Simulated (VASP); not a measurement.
# Ti3Nb (Pm-3m) in VASP: notebook

Ti3Nb is run at these levels: LDA; tasks: single point.

All numbers are computed with VASP 6.6.1; they aren't measurements. Logs are shortened: lines on timing, memory, paths and dates and some standing lists are left out, and cuts for length are marked.

**1. The cell of the first run**

Symmetry: Pm-3m, No. 221, cubic system. The conventional cell has a = 4.133 Å, b = 4.133 Å, c = 4.133 Å, α = 90.00°, β = 90.00°, γ = 90.00°. Within 3.8 Å of Ti (site symmetry 4/mmm) lie 8 Ti at 2.92 Å and 4 Nb at 2.92 Å. Within 3.8 Å of Nb (site symmetry m-3m) lie 12 Ti at 2.92 Å.

**2. Single point, LDA**

INCAR reads:

```
SYSTEM = Ti3Nb
PREC = Accurate
ENCUT = 500
EDIFF = 1E-6
ISMEAR = 1
SIGMA = 0.1
LREAL = .False.
LASPH = .True.
NELM = 120
ALGO = Normal
ISIF = 2
LWAVE = .False.
LCHARG = .True.
LELF = .True.
LVHAR = .True.
NBANDS = 32
GGA_COMPAT = .False.
```

KPOINTS reads:

```
regular mesh
0
Gamma
  6 6 6
  0 0 0
```

POSCAR reads:

```
Ti3Nb
1.0
    4.1334330000      0.0000000000      0.0000000000
    0.0000000000      4.1334330000      0.0000000000
    0.0000000000      0.0000000000      4.1334330000
Ti Nb
3 1
Direct
    0.0000000000      0.5000000000      0.5000000000
    0.5000000000      0.0000000000      0.5000000000
    0.5000000000      0.5000000000      0.0000000000
    0.0000000000      0.0000000000      0.0000000000
```

Potentials or basis: VASP PAW LDA potentials, release 64 (Ti_sv, Nb_sv).

Launch:

```sh
$ cat potpaw_LDA.64/Ti_sv/POTCAR potpaw_LDA.64/Nb_sv/POTCAR > POTCAR
$ mpirun -np 1 vasp_std > vasp.out
```

OUTCAR:

```text
SYSTEM = Ti3Nb
   PREC = Accurate
   ENCUT = 500
   EDIFF = 1E-6
   ISMEAR = 1
   LREAL = .False.
   LASPH = .True.
   NELM = 120
   ISIF = 2

 ion  position               nearest neighbor table
   1  0.000  0.500  0.500-   4 2.92   4 2.92   4 2.92   4 2.92
   2  0.500  0.000  0.500-   4 2.92   4 2.92   4 2.92   4 2.92
   3  0.500  0.500  0.000-   4 2.92   4 2.92   4 2.92   4 2.92
   4  0.000  0.000  0.000-   1 2.92   2 2.92   3 2.92   1 2.92   2 2.92   1 2.92   3 2.92   1 2.92
                             2 2.92   3 2.92   2 2.92   3 2.92

  LATTYP: Found a simple cubic cell.
 ALAT       =     4.1334330000

  Lattice vectors:

 A1 = (   4.1334330000,   0.0000000000,   0.0000000000)
 A2 = (   0.0000000000,   4.1334330000,   0.0000000000)
 A3 = (   0.0000000000,   0.0000000000,   4.1334330000)

Analysis of symmetry for initial positions (statically):
=====================================================================
 Subroutine PRICEL returns:
 Original cell was already a primitive cell.

 Routine SETGRP: Setting up the symmetry group for a
 simple cubic supercell.

 Subroutine GETGRP returns: Found 48 space group operations
 (whereof 48 operations were pure point group operations)
 out of a pool of 48 trial point group operations.

The static configuration has the point symmetry O_h .

Analysis of symmetry for dynamics (positions and initial velocities):
=====================================================================
 Subroutine PRICEL returns:
 Original cell was already a primitive cell.

 Routine SETGRP: Setting up the symmetry group for a
 simple cubic supercell.

 Subroutine GETGRP returns: Found 48 space group operations
 (whereof 48 operations were pure point group operations)
 out of a pool of 48 trial point group operations.

The dynamic configuration has the point symmetry O_h .

 Subroutine INISYM returns: Found 48 space group operations
 (whereof 48 operations are pure point group operations),
 and found     1 'primitive' translations

----------------------------------------------------------------------------------------

                                     Primitive cell

  volume of cell :      70.6208

  direct lattice vectors                    reciprocal lattice vectors
     4.133433000  0.000000000  0.000000000     0.241929650  0.000000000  0.000000000
     0.000000000  4.133433000  0.000000000     0.000000000  0.241929650  0.000000000
     0.000000000  0.000000000  4.133433000     0.000000000  0.000000000  0.241929650

  length of vectors
     4.133433000  4.133433000  4.133433000     0.241929650  0.241929650  0.241929650

  position of ions in fractional coordinates (direct lattice)
     0.000000000  0.500000000  0.500000000
     0.500000000  0.000000000  0.500000000
     0.500000000  0.500000000  0.000000000
     0.000000000  0.000000000  0.000000000

  ion indices of the primitive-cell ions
   primitive index   ion index
                 1           1
                 2           2
                 3           3
                 4           4

----------------------------------------------------------------------------------------

 KPOINTS: regular mesh

Automatic generation of k-mesh.
 Grid dimensions read from file:
 generate k-points for:    6    6    6

 Generating k-lattice:

  Cartesian coordinates                     Fractional coordinates (reciprocal lattice)
     0.040321608  0.000000000  0.000000000     0.166666667  0.000000000  0.000000000
     0.000000000  0.040321608  0.000000000     0.000000000  0.166666667  0.000000000
     0.000000000  0.000000000  0.040321608     0.000000000  0.000000000  0.166666667

  Length of vectors
     0.040321608  0.040321608  0.040321608

  Shift w.r.t. Gamma in fractional coordinates (k-lattice)
     0.000000000  0.000000000  0.000000000

 Subroutine IBZKPT returns following result:
 ===========================================

 Found     20 irreducible k-points:

 Following reciprocal coordinates:
            Coordinates               Weight
  0.000000  0.000000  0.000000      1.000000
  0.166667  0.000000  0.000000      6.000000
  0.333333  0.000000  0.000000      6.000000
  0.500000  0.000000  0.000000      3.000000
  0.166667  0.166667  0.000000     12.000000
  0.333333  0.166667  0.000000     24.000000
[... 12 lines left out ...]
  0.500000  0.500000  0.333333      6.000000
  0.500000  0.500000  0.500000      1.000000
   k-points           NKPTS =     20   k-points in BZ     NKDIM =     20   number of bands    NBANDS=     32
   number of dos      NEDOS =    301   number of ions     NIONS =      4
   total plane-waves  NPLWV =  27000
   dimension x,y,z NGX =    30 NGY =   30 NGZ =   30
   dimension x,y,z NGXF=    60 NGYF=   60 NGZF=   60
   ions per type =               3   1
   NGX,Y,Z   is equivalent  to a cutoff of  12.07, 12.07, 12.07 a.u.
   NGXF,Y,Z  is equivalent  to a cutoff of  24.13, 24.13, 24.13 a.u.
 SYSTEM =  Ti3Nb
   PREC   = accura    normal or accurate (medium, high low for compatibility)
   ISTART =      0    job   : 0-new  1-cont  2-samecut
   ICHARG =      2    charge: 1-file 2-atom 10-const
   ISPIN  =      1    spin polarized calculation?
   LNONCOLLINEAR =      F non collinear calculations
   LSORBIT =      F    spin-orbit coupling
   LASPH  =      T    aspherical Exc in radial PAW
   ENCUT  =  500.0 eV  36.75 Ry    6.06 a.u.   7.54  7.54  7.54*2*pi/ulx,y,z
   NELM   =    120;   NELMIN=  2; NELMDL= -5     # of ELM steps
   EDIFF  = 0.1E-05   stopping-criterion for ELM
   LREAL  =      F    real-space projection
   EDIFFG = 0.1E-04   stopping-criterion for IOM
   NSW    =      0    number of steps for IOM
   IBRION =     -1    ionic relax: 0-MD 1-quasi-New 2-CG
   NFREE  =      0    steps in history (QN), initial steepest desc. (CG)
   ISIF   =      2    stress and relaxation
   ISYM   =      2    0-nonsym 1-usesym 2-fastsym
   POTIM  = 0.5000    time-step for ionic-motion
   TEBEG  =    0.0;   TEEND  =   0.0 temperature during run
   PSTRESS=    0.0 pullay stress
   NELECT =      49.0000    total number of electrons
   NUPDOWN=      -1.0000    fix difference up-down
   EMIN   =  10.00;   EMAX   =-10.00  energy-range for DOS
   EFERMI =   0.00;   METHOD = LEGACY
   ISMEAR =     1;   SIGMA  =   0.10  broadening in eV -4-tet -1-fermi 0-gaus
   EFERMI_NEDOS =   21; number of points for ismear=-14 and -15
   IALGO  =     38    algorithm
   IMIX   =      4    mixing-type and parameters
     AMIX     =   0.40;   BMIX     =  1.00
     AMIX_MAG =   1.60;   BMIX_MAG =  1.00
  volume/ion in A,a.u.               =      17.66       119.14
  Fermi-wavevector in a.u.,A,eV,Ry     =   1.449314  2.738807 28.579206  2.100512
  Thomas-Fermi vector in A             =   2.567055
   LORBIT       =      0    0 simple, 1 ext, 2 COOP (PROOUT), +10 PAW based schemes
   GGA     = CA    functional components
   LHFCALC =     F    Hartree Fock is set to
   AEXX    =    0.0000 exact exchange contribution
   IVDW    =     0    specifies the selected vdW correction
   LEPSILON=     F    determine dielectric tensor
   LRPA    =     F    only Hartree local field effects (RPA)
 non-spin polarized calculation
 Methfessel and Paxton  Order N= 1 SIGMA  =   0.10
  energy-cutoff  :      500.00
  volume of cell :       70.62
 maximum number of plane-waves:      1856
   NGX = 15   NGY = 15   NGZ = 15

 number of electron      49.0000026 magnetization

 Free energy of the ion-electron system (eV)
  ---------------------------------------------------
  ext. energy  EPLUGINS =         0.00000000
  ---------------------------------------------------
  free energy    TOTEN  =       -36.40997891 eV

  energy without entropy =      -36.41267066  energy(sigma->0) =      -36.41087616

 E-fermi :   8.8002     XC(G=0): -11.9976

 val. band max:        8.7707155390   @ k =   0.3333   0.3333   0.1667
 cond. band min:       8.8278157034   @ k =   0.5000   0.5000   0.1667
 fundamental gap:      0.0571001643
 Fermi energy:         8.8001720825

 k-point     1 :       0.0000    0.0000    0.0000
  band No.  band energies     occupation
      1     -47.3059      2.00000
      2     -47.1806      2.00000
      3     -47.1806      2.00000
      4     -45.3434      2.00000
      5     -24.1218      2.00000
      6     -24.1218      2.00000
[... 24 lines left out ...]
     31      11.8398      0.00000
     32      12.1354      0.00000

 k-point     2 :       0.1667    0.0000    0.0000
  band No.  band energies     occupation
      1     -47.2980      2.00000
      2     -47.1878      2.00000
      3     -47.1806      2.00000
      4     -45.3442      2.00000
      5     -24.1013      2.00000
      6     -24.1013      2.00000
[... 24 lines left out ...]
     31      11.2512      0.00000
     32      11.8740      0.00000

 k-point     3 :       0.3333    0.0000    0.0000
  band No.  band energies     occupation
      1     -47.2777      2.00000
      2     -47.2066      2.00000
      3     -47.1803      2.00000
      4     -45.3457      2.00000
      5     -24.0496      2.00000
      6     -24.0496      2.00000
[... 24 lines left out ...]
     31      11.1121      0.00000
     32      11.4763      0.00000

 k-point     4 :       0.5000    0.0000    0.0000
  band No.  band energies     occupation
      1     -47.2612      2.00000
      2     -47.2224      2.00000
      3     -47.1802      2.00000
      4     -45.3465      2.00000
      5     -24.0110      2.00000
      6     -24.0110      2.00000
[... 514 lines left out ...]
     31       9.6965     -0.00000
     32       9.7575     -0.00000

 k-point    19 :       0.5000    0.5000    0.3333
  band No.  band energies     occupation
      1     -47.2200      2.00000
      2     -47.2200      2.00000
      3     -47.2200      2.00000
      4     -45.3469      2.00000
      5     -24.1943      2.00000
      6     -24.1120      2.00000
[... 24 lines left out ...]
     31       9.5349     -0.00000
     32       9.5417     -0.00000

 k-point    20 :       0.5000    0.5000    0.5000
  band No.  band energies     occupation
      1     -47.2200      2.00000
      2     -47.2200      2.00000
      3     -47.2200      2.00000
      4     -45.3466      2.00000
      5     -24.2275      2.00000
      6     -24.1259      2.00000
[... 24 lines left out ...]
     31       9.7886     -0.00000
     32       9.7886     -0.00000

------------------------ aborting loop because EDIFF is reached ----------------------------------------

  FORCE on cell =-STRESS in cart. coord.  units (eV):
  Direction    XX          YY          ZZ          XY          YZ          ZX
  --------------------------------------------------------------------------------------
  -------------------------------------------------------------------------------------
  Total       -4.1308759     -4.1308759     -4.1308759     -0.0000000     -0.0000000      0.0000000
  in kB      -93.7173543    -93.7173543    -93.7173543     -0.0000000     -0.0000000      0.0000000
  external PRESSURE =     -93.7173543 kB  Pullay stress =       0.0000000 kB

 VOLUME and BASIS-vectors are now :
 -----------------------------------------------------------------------------
  energy-cutoff  :      500.00
  volume of cell :       70.62
      direct lattice vectors                 reciprocal lattice vectors
     4.133433000  0.000000000  0.000000000     0.241929650  0.000000000  0.000000000
     0.000000000  4.133433000  0.000000000     0.000000000  0.241929650  0.000000000
     0.000000000  0.000000000  4.133433000     0.000000000  0.000000000  0.241929650

 POSITION                                       TOTAL-FORCE (eV/Angst)
 -----------------------------------------------------------------------------------
      0.00000      2.06672      2.06672         0.000000      0.000000      0.000000
      2.06672      0.00000      2.06672         0.000000      0.000000      0.000000
      2.06672      2.06672      0.00000         0.000000      0.000000      0.000000
      0.00000      0.00000      0.00000         0.000000      0.000000      0.000000
 -----------------------------------------------------------------------------------
    total drift:                                0.000000      0.000000     -0.000000

  FREE ENERGIE OF THE ION-ELECTRON SYSTEM (eV)
  ---------------------------------------------------
  free  energy   TOTEN  =       -36.4099789075 eV

  energy  without entropy=      -36.4126706625  energy(sigma->0) =      -36.41087616
```

Wall time 37 s (1 thread of Intel Xeon 8481C, shared host); peak memory 0.17 GiB.

Results:

- Free energy: -36.4100 eV
- Pressure: -9.4 GPa
- Band gap on the k mesh: zero (an odd number of electrons rules out a gap without spin polarisation)

Levels at points of the mesh, in eV from the Fermi level:
| k point | band 20 | band 21 | band 22 | band 23 | band 24 | band 25 | band 26 | band 27 | band 28 | band 29 |
| --- | --- | --- | --- | --- | --- | --- | --- | --- | --- | --- |
| (0.00, 0.00, 0.00) | -2.60 | -2.22 | -2.22 | -2.22 | 0.63 | 0.63 | 0.63 | 2.39 | 2.39 | 3.04 |
| (0.50, 0.00, 0.00) | -1.52 | -1.25 | -0.90 | -0.90 | -0.71 | -0.36 | -0.36 | 0.92 | 0.99 | 1.84 |
| (0.50, 0.50, 0.00) | -1.95 | -0.87 | -0.87 | -0.65 | -0.47 | -0.33 | -0.24 | -0.15 | -0.15 | 1.48 |
| (0.50, 0.50, 0.50) | -2.61 | 0.28 | 0.28 | 0.51 | 0.51 | 0.51 | 0.57 | 0.58 | 0.58 | 0.58 |

Caveat: the cell stands under tension.

**3. Single point, LDA**

INCAR reads:

```
PREC = Accurate
ENCUT = 500
EDIFF = 1E-6
ISMEAR = 1
SIGMA = 0.1
LREAL = F
LASPH = T
NELM = 120
ALGO = Normal
ISIF = 2
LWAVE = F
LCHARG = F
NBANDS = 32
GGA_COMPAT = F
```

KPOINTS reads:

```
Automatic mesh
0
Gamma
  6 6 6
```

POSCAR is that of step 2.

Potentials or basis: VASP PAW LDA potentials, release 64 (Ti_sv, Nb_sv).

Launch:

```sh
$ cat potpaw_LDA.64/Ti_sv/POTCAR potpaw_LDA.64/Nb_sv/POTCAR > POTCAR
$ mpirun -np 1 vasp_std > vasp.out
```

It took 50 s on 1 thread of Intel Xeon 8481C, shared host; peak memory 0.17 GiB.

The run converged. Its results:

```yaml
Free_energy: -36.4100 eV
Pressure: -9.4 GPa
Band_gap_on_the_k_mesh: zero (an odd number of electrons rules out a gap without spin polarisation)
```

Levels at points of the mesh, in eV from the Fermi level:
```csv
k point,band 21,band 22,band 23,band 24,band 25,band 26,band 27,band 28
"(0.00, 0.00, 0.00)",-2.22,-2.22,-2.22,0.63,0.63,0.63,2.39,2.39
"(0.50, 0.00, 0.00)",-1.25,-0.90,-0.90,-0.71,-0.36,-0.36,0.92,0.99
"(0.50, 0.50, 0.00)",-0.87,-0.87,-0.65,-0.47,-0.33,-0.24,-0.15,-0.15
"(0.50, 0.50, 0.50)",0.28,0.28,0.51,0.51,0.51,0.57,0.58,0.58
```

Caveat: the cell stands under tension.

The gap in the log of VASP goes by the Fermi energy; the results here count the filled bands.